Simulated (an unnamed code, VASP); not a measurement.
**One calculation of SiNi, two programs**

```xyz
16
Lattice="-5.9852 0.0000 0.0000 -2.9926 -3.2364 4.6728 -2.9926 3.2364 4.6728" Properties=species:S:1:pos:R:3 pbc="T T T"
Si   -7.4957   -1.6424    3.9257
Si   -7.4954    1.6013    3.9453
Si   -4.4769    1.6122    3.9189
Si   -5.9643   -0.0350    0.7532
Si   -8.9570   -0.0024    5.3712
Si   -3.0026   -0.0047    0.7588
Si   -5.9587   -0.0066    5.4165
Si   -7.4587    1.5974    6.2818
Ni   -4.4888   -1.6119    3.9169
Ni   -4.4875    1.5958    6.3051
Ni   -4.4644   -1.6228    6.3087
Ni   -7.5017   -1.6004    6.2731
Ni   -6.0017   -0.0203    7.7255
Ni   -3.0038    0.0306    3.0754
Ni   -8.9719   -0.0193    7.7144
Ni   -5.9853    0.0030    3.0543
```

Alike in both runs: task relaxation of cell and atoms; functional PBEsol; k mesh 3 × 3 × 3; occupations gaussian, width 0.1 eV; no spin polarisation.

|  | VASP | unnamed code |
| --- | --- | --- |
| version | VASP 6.6.1 | unnamed code |
| potentials or method | VASP PAW PBE potentials, release 64 (Si, Ni) | scalar-relativistic, plane waves, PAW |
| plane-wave cutoff (eV) | 600 | 420 |
| valence electrons in the cell | 112 | 176 |

```tsv
	VASP	unnamed code	unnamed code less VASP
gap on the k mesh at the Fermi level, each at its own relaxed structure (eV)	none	none	-
relaxed volume (Å³/atom)	11.46	11.46	+0.002
```

VASP's potentials were made for PBE, not for PBEsol. A gap of «none» marks a metal or a gap that the smearing closes. VASP's potentials hold 112 valence electrons a cell and the unnamed code's 176, so a difference there can come from the potentials and not from the codes.

The k mesh is coarse, so the values compare programs but aren't converged.

Time and hardware:

- unnamed code: 38 s of wall time on 4 threads of an Intel Xeon Platinum 8488C (Sapphire Rapids), started by `dft run input.yaml --threads 4 --pin off --max-ram 9216MiB --backend cpu --events-out ev --progress --plain --runs-dir out`.

Each time is that of a single run on a shared host, so it is rough. The unnamed code's time covers its whole relaxation, of 6 steps. The unnamed code was a development build.
